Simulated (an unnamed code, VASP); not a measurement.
FeNi: VASP beside the unnamed code

```
Fe Ni
1.0
     2.48917    0.00000    0.00000
     0.00000    2.48917    0.00000
     0.00000    0.00000    3.55279
Fe Ni
1 1
Direct
  0.00000 0.00000 0.00000
  0.50000 0.50000 0.50000
```

Alike in both runs: functional BLYP; dispersion D3(BJ); k mesh 15 × 15 × 11; occupations fermi-dirac, width 0.05 eV; collinear spin.

The unnamed code relaxed the structure, and its values are those at the end. VASP's run is a single point on that final structure, the one shown.

```csv
,VASP,unnamed code
version,VASP 6.6.1,unnamed code
potentials or method,"VASP PAW PBE potentials, release 64 (Fe, Ni), cutoff 520 eV","plane waves, PAW"
valence electrons in the cell,18,34
```

The unnamed code gave:

```
pressure (GPa)                                                : 0.0
net moment per atom (μB)                                      : 1.59
size of the moment on the site where the two differ most (μB) : 0.68
```

Task: Which values does VASP return?

Result: Pressure (GPa): 0.1; net moment per atom (μB): 1.58; size of the moment on the site where the two differ most (μB): 0.61.

VASP's potentials were made for PBE, not for BLYP. Site moments also hang on the region over which each program counts them. VASP's potentials hold 18 valence electrons a cell and the unnamed code's 34, so a difference there can come from the potentials and not from the codes.
